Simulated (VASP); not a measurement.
# Sc2S (CdCl2 type) (R-3m) in VASP: a series of runs

Sc2S (CdCl2 type) is run at these levels: PBE; tasks: single point.

Everything below comes from runs of VASP 6.6.1. Logs are shortened: lines on timing, memory, paths and dates and some standing lists are left out, and cuts for length are marked.

**1. The cell of the first run**

It takes space group R-3m (No. 166, trigonal). The conventional cell has a = 3.131 Å, b = 3.131 Å, c = 13.138 Å, α = 90.00°, β = 90.00°, γ = 120.00°. S (site symmetry -3m) has 6 Sc at 2.23 Å within 2.9 Å. Sc (site symmetry 3m) has 3 S at 2.23 Å and 3 Sc at 2.53 Å within 2.9 Å.

**2. Single point, PBE (12.39 Å³/atom)**

Contents of INCAR:

```
SYSTEM = Sc2S
PREC = Accurate ; ENCUT = 520
EDIFF = 1E-7 ; ISMEAR = -1
SIGMA = 0.05 ; LREAL = .False.
LASPH = .True. ; NELM = 80
ALGO = Normal ; ISIF = 2
LWAVE = .False. ; LCHARG = .True.
GGA = PE ; LELF = .True.
LVHAR = .True. ; NBANDS = 21
```

Contents of KPOINTS:

```
regular mesh
0
Gamma
  12 12 12
  0 0 0
```

Contents of POSCAR:

```
Sc2S
1.0
    1.5655655238     -0.9038796766      4.3793450835
    0.0000000000      1.8077593532      4.3793450835
   -1.5655655238     -0.9038796766      4.3793450835
S Sc
1 2
Direct
    0.0000000000      0.0000000000      0.0000000000
    0.2342688736      0.2342688736      0.2342688736
    0.7657311264      0.7657311264      0.7657311264
```

Potentials or basis: VASP PAW PBE potentials, release 64 (S, Sc_sv).

The run is started by

```bash
cat potpaw_PBE.64/S/POTCAR potpaw_PBE.64/Sc_sv/POTCAR > POTCAR
mpirun -np 1 vasp_std > vasp.out
```

OUTCAR:

```text
SYSTEM = Sc2S
   PREC = Accurate
   ENCUT = 520
   EDIFF = 1E-7
   ISMEAR = -1
   LREAL = .False.
   LASPH = .True.
   NELM = 80
   ISIF = 2
   GGA = PE

 ion  position               nearest neighbor table
   1  0.000  0.000  0.000-   3 2.23   3 2.23   2 2.23   2 2.23   2 2.23   3 2.23   3 3.08   2 3.08

   2  0.234  0.234  0.234-   1 2.23   1 2.23   1 2.23   3 2.53   3 2.53   3 2.53   1 3.08   3 3.17
                             3 3.17   3 3.17
   3  0.766  0.766  0.766-   1 2.23   1 2.23   1 2.23   2 2.53   2 2.53   2 2.53   1 3.08   2 3.17
                             2 3.17   2 3.17

  LATTYP: Found a trigonal (rhomboedric) cell.
 ALAT       =     4.7377903330
 COS(alpha) =     0.7816159989

  Lattice vectors:

 A1 = (   1.5655655238,  -0.9038796766,   4.3793450835)
 A2 = (   0.0000000000,   1.8077593532,   4.3793450835)
 A3 = (  -1.5655655238,  -0.9038796766,   4.3793450835)

Analysis of symmetry for initial positions (statically):
=====================================================================
 Subroutine PRICEL returns:
 Original cell was already a primitive cell.

 Routine SETGRP: Setting up the symmetry group for a
 trigonal (rhombohedral) supercell.

 Subroutine GETGRP returns: Found 12 space group operations
 (whereof 12 operations were pure point group operations)
 out of a pool of 12 trial point group operations.

The static configuration has the point symmetry D_3d.

Analysis of symmetry for dynamics (positions and initial velocities):
=====================================================================
 Subroutine PRICEL returns:
 Original cell was already a primitive cell.

 Routine SETGRP: Setting up the symmetry group for a
 trigonal (rhombohedral) supercell.

 Subroutine GETGRP returns: Found 12 space group operations
 (whereof 12 operations were pure point group operations)
 out of a pool of 12 trial point group operations.

The dynamic configuration has the point symmetry D_3d.

 Subroutine INISYM returns: Found 12 space group operations
 (whereof 12 operations are pure point group operations),
 and found     1 'primitive' translations

----------------------------------------------------------------------------------------

                                     Primitive cell

  volume of cell :      37.1828

  direct lattice vectors                    reciprocal lattice vectors
     1.565565524 -0.903879677  4.379345083     0.319373410 -0.184390324  0.076114882
     0.000000000  1.807759353  4.379345083     0.000000000  0.368780649  0.076114882
    -1.565565524 -0.903879677  4.379345083    -0.319373410 -0.184390324  0.076114882

  length of vectors
     4.737790333  4.737790333  4.737790333     0.376553638  0.376553638  0.376553638

  position of ions in fractional coordinates (direct lattice)
     0.000000000  0.000000000  0.000000000
     0.234268874  0.234268874  0.234268874
     0.765731126  0.765731126  0.765731126

  ion indices of the primitive-cell ions
   primitive index   ion index
                 1           1
                 2           2
                 3           3

----------------------------------------------------------------------------------------

 KPOINTS: regular mesh

Automatic generation of k-mesh.
 Grid dimensions read from file:
 generate k-points for:   12   12   12

 Generating k-lattice:

  Cartesian coordinates                     Fractional coordinates (reciprocal lattice)
     0.026614451 -0.015365860  0.006342907     0.083333333 -0.000000000 -0.000000000
     0.000000000  0.030731721  0.006342907    -0.000000000  0.083333333 -0.000000000
    -0.026614451 -0.015365860  0.006342907    -0.000000000 -0.000000000  0.083333333

  Length of vectors
     0.031379470  0.031379470  0.031379470

  Shift w.r.t. Gamma in fractional coordinates (k-lattice)
     0.000000000  0.000000000  0.000000000

 Subroutine IBZKPT returns following result:
 ===========================================

 Found    189 irreducible k-points:

 Following reciprocal coordinates:
            Coordinates               Weight
  0.000000  0.000000  0.000000      1.000000
  0.083333  0.000000 -0.000000      6.000000
  0.166667  0.000000 -0.000000      6.000000
  0.250000  0.000000  0.000000      6.000000
  0.333333  0.000000  0.000000      6.000000
  0.416667  0.000000  0.000000      6.000000
[... 16 lines left out ...]
  0.500000  0.166667  0.000000     12.000000
 -0.416667  0.166667 -0.000000     12.000000
 [... further k-points ...]
   k-points           NKPTS =    189   k-points in BZ     NKDIM =    189   number of bands    NBANDS=     21
   number of dos      NEDOS =    301   number of ions     NIONS =      3
   total plane-waves  NPLWV =  46656
   dimension x,y,z NGX =    36 NGY =   36 NGZ =   36
   dimension x,y,z NGXF=    72 NGYF=   72 NGZF=   72
   ions per type =               1   2
   NGX,Y,Z   is equivalent  to a cutoff of  12.63, 12.63, 12.63 a.u.
   NGXF,Y,Z  is equivalent  to a cutoff of  25.26, 25.26, 25.26 a.u.
 SYSTEM =  Sc2S
   PREC   = accura    normal or accurate (medium, high low for compatibility)
   ISTART =      0    job   : 0-new  1-cont  2-samecut
   ICHARG =      2    charge: 1-file 2-atom 10-const
   ISPIN  =      1    spin polarized calculation?
   LNONCOLLINEAR =      F non collinear calculations
   LSORBIT =      F    spin-orbit coupling
   LASPH  =      T    aspherical Exc in radial PAW
   ENCUT  =  520.0 eV  38.22 Ry    6.18 a.u.   8.81  8.81  8.81*2*pi/ulx,y,z
   NELM   =     80;   NELMIN=  2; NELMDL= -5     # of ELM steps
   EDIFF  = 0.1E-06   stopping-criterion for ELM
   LREAL  =      F    real-space projection
   EDIFFG = 0.1E-05   stopping-criterion for IOM
   NSW    =      0    number of steps for IOM
   IBRION =     -1    ionic relax: 0-MD 1-quasi-New 2-CG
   NFREE  =      0    steps in history (QN), initial steepest desc. (CG)
   ISIF   =      2    stress and relaxation
   ISYM   =      2    0-nonsym 1-usesym 2-fastsym
   POTIM  = 0.5000    time-step for ionic-motion
   TEBEG  =    0.0;   TEEND  =   0.0 temperature during run
   PSTRESS=    0.0 pullay stress
   NELECT =      28.0000    total number of electrons
   NUPDOWN=      -1.0000    fix difference up-down
   EMIN   =  10.00;   EMAX   =-10.00  energy-range for DOS
   EFERMI =   0.00;   METHOD = LEGACY
   ISMEAR =    -1;   SIGMA  =   0.05  broadening in eV -4-tet -1-fermi 0-gaus
   EFERMI_NEDOS =   21; number of points for ismear=-14 and -15
   IALGO  =     38    algorithm
   IMIX   =      4    mixing-type and parameters
     AMIX     =   0.40;   BMIX     =  1.00
     AMIX_MAG =   1.60;   BMIX_MAG =  1.00
  volume/ion in A,a.u.               =      12.39        83.64
  Fermi-wavevector in a.u.,A,eV,Ry     =   1.489407  2.814571 30.182259  2.218333
  Thomas-Fermi vector in A             =   2.602319
   LORBIT       =      0    0 simple, 1 ext, 2 COOP (PROOUT), +10 PAW based schemes
   GGA     = PE    functional components
   LHFCALC =     F    Hartree Fock is set to
   AEXX    =    0.0000 exact exchange contribution
   IVDW    =     0    specifies the selected vdW correction
   LEPSILON=     F    determine dielectric tensor
   LRPA    =     F    only Hartree local field effects (RPA)
 non-spin polarized calculation
  energy-cutoff  :      520.00
  volume of cell :       37.18
 maximum number of plane-waves:      1017
   NGX = 17   NGY = 17   NGZ = 17

 number of electron      28.0000002 magnetization

 Free energy of the ion-electron system (eV)
  ---------------------------------------------------
  ext. energy  EPLUGINS =         0.00000000
  ---------------------------------------------------
  free energy    TOTEN  =       -15.50409577 eV

  energy without entropy =      -15.49641780  energy(sigma->0) =      -15.50025678

 E-fermi :   9.8979     XC(G=0): -12.7040

 val. band max:        9.8846955260   @ k =  -0.1667   0.3333   0.0833
 cond. band min:       9.9065660612   @ k =   0.4167   0.2500   0.2500
 fundamental gap:      0.0218705353
 Fermi energy:         9.8978813128

 k-point     1 :       0.0000    0.0000    0.0000
  band No.  band energies     occupation
      1     -38.6629      2.00000
      2     -38.0874      2.00000
      3     -18.3143      2.00000
      4     -17.1732      2.00000
      5     -17.1732      2.00000
      6     -16.6971      2.00000
[... 13 lines left out ...]
     20      14.3188      0.00000
     21      14.3188      0.00000

 k-point     2 :       0.0833    0.0000   -0.0000
  band No.  band energies     occupation
      1     -38.6479      2.00000
      2     -38.0906      2.00000
      3     -18.2800      2.00000
      4     -17.2418      2.00000
      5     -17.1863      2.00000
      6     -16.7599      2.00000
[... 13 lines left out ...]
     20      14.3509      0.00000
     21      14.3803      0.00000

 k-point     3 :       0.1667    0.0000   -0.0000
  band No.  band energies     occupation
      1     -38.6052      2.00000
      2     -38.1011      2.00000
      3     -18.1846      2.00000
      4     -17.4058      2.00000
      5     -17.2217      2.00000
      6     -16.9247      2.00000
[... 13 lines left out ...]
     20      14.3010      0.00000
     21      14.8178      0.00000
[... 457 lines left out ...]
 k-point    23 :       0.5000    0.1667    0.0000
  band No.  band energies     occupation
      1     -38.3654      2.00000
      2     -38.2067      2.00000
      3     -17.9610      2.00000
      4     -17.9050      2.00000
      5     -17.5763      2.00000
      6     -17.0603      2.00000
[... 13 lines left out ...]
     20      15.0033      0.00000
     21      15.5696      0.00000

 k-point    24 :      -0.4167    0.1667   -0.0000
  band No.  band energies     occupation
      1     -38.3351      2.00000
      2     -38.2264      2.00000
      3     -17.9675      2.00000
      4     -17.9066      2.00000
      5     -17.5870      2.00000
      6     -17.0843      2.00000
[... 13 lines left out ...]
     20      15.0554      0.00000
     21      15.6725      0.00000

 [... further k-points ...]

------------------------ aborting loop because EDIFF is reached ----------------------------------------

  FORCE on cell =-STRESS in cart. coord.  units (eV):
  Direction    XX          YY          ZZ          XY          YZ          ZX
  --------------------------------------------------------------------------------------
  -------------------------------------------------------------------------------------
  Total       20.8489879     20.8489879     20.8631796      0.0000000     -0.0000000      0.0000000
  in kB      898.3659257    898.3659257    898.9774336      0.0000000     -0.0000000      0.0000000
  external PRESSURE =     898.5697617 kB  Pullay stress =       0.0000000 kB

 VOLUME and BASIS-vectors are now :
 -----------------------------------------------------------------------------
  energy-cutoff  :      520.00
  volume of cell :       37.18
      direct lattice vectors                 reciprocal lattice vectors
     1.565565524 -0.903879677  4.379345083     0.319373410 -0.184390324  0.076114882
     0.000000000  1.807759353  4.379345083     0.000000000  0.368780649  0.076114882
    -1.565565524 -0.903879677  4.379345083    -0.319373410 -0.184390324  0.076114882

 POSITION                                       TOTAL-FORCE (eV/Angst)
 -----------------------------------------------------------------------------------
      0.00000      0.00000      0.00000         0.000000      0.000000      0.000000
      0.00000      0.00000      3.07783         0.000000      0.000000     -0.051110
      0.00000      0.00000     10.06020         0.000000      0.000000      0.051110
 -----------------------------------------------------------------------------------
    total drift:                                0.000000      0.000000     -0.000000

  FREE ENERGIE OF THE ION-ELECTRON SYSTEM (eV)
  ---------------------------------------------------
  free  energy   TOTEN  =       -15.5040957716 eV

  energy  without entropy=      -15.4964177984  energy(sigma->0) =      -15.50025678
```

It took 4.2 min on 1 thread of Oxide Virtual Turin-like, shared host; peak memory 0.26 GiB.

What came out:

| Property | Result |
| --- | --- |
| Free energy | -15.5041 eV |
| Pressure | 89.9 GPa |
| Largest force | 0.051 eV/Å |
| Band gap on the k mesh | zero (bands 14 and 15 overlap by 0.65 eV) |

Forces on the atoms (eV/Å):
```
S    0.000  0.000  0.000
Sc   0.000  0.000 -0.051
Sc   0.000  0.000  0.051
```

Levels at points of the mesh, in eV from the Fermi level:
| k point | band 10 | band 11 | band 12 | band 13 | band 14 | band 15 | band 16 | band 17 | band 18 | band 19 |
| --- | --- | --- | --- | --- | --- | --- | --- | --- | --- | --- |
| (0.00, 0.00, 0.00) | -6.97 | -4.33 | -4.33 | -1.21 | -0.20 | -0.20 | 2.69 | 2.69 | 2.83 | 3.38 |
| (0.50, 0.00, 0.00) | -7.03 | -5.84 | -4.44 | -1.70 | -0.51 | 1.46 | 1.66 | 1.75 | 4.08 | 4.99 |
| (0.50, 0.50, 0.00) | -7.57 | -5.36 | -4.67 | -2.92 | -0.67 | 2.83 | 3.05 | 3.45 | 3.86 | 4.91 |
| (0.50, 0.50, 0.50) | -7.44 | -3.81 | -3.81 | -2.01 | 0.20 | 0.20 | 1.56 | 1.56 | 2.49 | 2.49 |

Caveat: the cell stands under pressure.

(Continued in part 2 of 2.)

The gap in the log of VASP goes by the Fermi energy; the results here count the filled bands.